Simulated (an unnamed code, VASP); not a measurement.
## MnGa3 in VASP and in the unnamed code

```
CELL_PARAMETERS angstrom
0.00000 3.14914 3.14914
3.14914 0.00000 3.14914
3.14914 3.14914 0.00000
ATOMIC_POSITIONS crystal
Ga 0.25000 0.25000 0.25000
Ga 0.75000 0.75000 0.75000
Ga 0.50000 0.50000 0.50000
Mn 0.00000 0.00000 0.00000
```

Alike in both runs: functional PBEsol; k mesh 6 × 6 × 6; occupations gaussian, width 0.1 eV; collinear spin.

The unnamed code relaxed the structure, and its values are those at the end. VASP's run is a single point on that final structure, the one shown.

```csv
,VASP,unnamed code
version,VASP 6.6.1,unnamed code
potentials or method,"VASP PAW PBE potentials, release 64 (Ga_d, Mn_pv)","scalar-relativistic, plane waves, PAW"
plane-wave cutoff (eV),520,420
valence electrons in the cell,52,54
```

|  | VASP | unnamed code | unnamed code less VASP |
| --- | --- | --- | --- |
| gap on the k mesh at the Fermi level (eV) | none | none | - |
| pressure (GPa) | 0.2 | 0.2 | -0.01 |
| net moment per atom (μB) | 0.78 | 0.78 | 0.000 |
| size of the moment on the site where the two differ most (μB) | 3.16 | 3.18 | +0.013 |

VASP's potentials were made for PBE, not for PBEsol. Site moments also hang on the region over which each program counts them. A gap of «none» marks a metal or a gap that the smearing closes. The functional is the same, so the differences come from potentials, cutoffs and numerics. VASP's potentials hold 52 valence electrons a cell and the unnamed code's 54, so a difference there can come from the potentials and not from the codes.

Run times:

- unnamed code: 56 s of wall time on 1 thread of an AMD EPYC (Zen 3), started by `dft run input.yaml --threads 1 --pin off --max-ram 2560MiB --backend cpu --events-out ev --progress --plain --runs-dir out`.

Each run was timed once on a host shared with other jobs, which can slow it. The unnamed code's time covers its whole relaxation, of 4 steps. The unnamed code was a development build. These times show the scale of the cost.
